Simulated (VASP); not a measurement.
A run of VASP 6.6.1 is set up as follows.

The input INCAR:

```
SYSTEM = HfS2
PREC = Accurate
ENCUT = 400
EDIFF = 1E-6
ISMEAR = 0
SIGMA = 0.04
LREAL = .False.
LASPH = .True.
NELM = 120
ALGO = Normal
ISIF = 2
LWAVE = .False.
LCHARG = .False.
LDIPOL = .True.
IDIPOL = 3
DIPOL = 0.5 0.5 0.386
GGA = PE
IVDW = 12
NBANDS = 18
GGA_COMPAT = .False.
NELMDL = -8
```

File KPOINTS:

```
regular mesh
0
Gamma
  12 12 1
  0 0 0
```

File POSCAR:

```
HfS2
1.0
    3.6178544259      0.0000000000      0.0000000000
   -1.8089272130      3.1331538400      0.0000000000
    0.0000000000      0.0000000000     23.5400000000
S Hf
2 1
Direct
    0.3333333333      0.6666666667      0.3244126587
    0.6666666667      0.3333333333      0.4478655023
    0.0000000000      0.0000000000      0.3862478700
```

Potentials or basis: VASP PAW PBE potentials, release 64 (S, Hf_pv).

Run with:

```bash
$ cat potpaw_PBE.64/S/POTCAR potpaw_PBE.64/Hf_pv/POTCAR > POTCAR
$ mpirun -np 1 vasp_std > vasp.out
```

Q: Estimate the dispersion energy per atom.

A: -0.229 eV.

Q: What does it give for the band gap on the k mesh?

A: 1.23 eV (least direct gap 2.08 eV).

Q: Predict the largest force.

A: 0.055 eV/Å.

Forces on the atoms (eV/Å):
```
S    0.000  0.000  0.055
S    0.000  0.000 -0.009
Hf   0.000  0.000 -0.046
```

Caveat: spin-orbit coupling is left out, which moves the levels of the heavy elements.

The PBE+D3(BJ) single point behind this (3 atoms in its input) took 80 s of wall time on one MPI rank of Intel Xeon 8481C. The host was shared with other jobs.
